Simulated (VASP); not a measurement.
A run of VASP 6.6.1:

The input INCAR:

```
SYSTEM = Au
PREC     = Accurate       ! precision mode
ENCUT    = 500            ! plane-wave cutoff, eV
EDIFF    = 1E-6           ! SCF threshold, eV
ISMEAR   = 1              ! smearing method
SIGMA    = 0.05           ! smearing width, eV
LREAL    = .False.        ! projectors in reciprocal space
LASPH    = .True.         ! aspherical terms in the spheres
NELM     = 120            ! most SCF steps
ALGO     = Normal         ! electronic algorithm
ISIF     = 2              ! what is computed and relaxed
LWAVE    = .False.        ! write WAVECAR
LCHARG   = .False.        ! write CHGCAR
GGA      = PE             ! functional
NBANDS   = 12             ! bands
GGA_COMPAT= .False.
```

Contents of KPOINTS:

```
Automatic mesh
0
Gamma
  21 21 21
  0 0 0
```

Contents of POSCAR:

```
Au
1.0
    0.0000000000      1.9934577312      1.9934577312
    1.9934577312      0.0000000000      1.9934577312
    1.9934577312      1.9934577312      0.0000000000
Au
1
Direct
    0.0000000000      0.0000000000      0.0000000000
```

Potentials or basis: VASP PAW PBE potentials, release 64 (Au).

The run is started by

```bash
$ cat potpaw_PBE.64/Au/POTCAR > POTCAR
$ mpirun -np 1 vasp_std > vasp.out
```

Hardware: 1 thread of Intel(R) Xeon(R) Processor (Emerald Rapids), with other jobs on the host.

**Question.** Estimate the wall time of this run.

**Answer.** Wall time 22 s on 1 thread of Intel(R) Xeon(R) Processor (Emerald Rapids) (shared host), peak memory 0.18 GiB. Counts: scf iterations 11, k points 286.
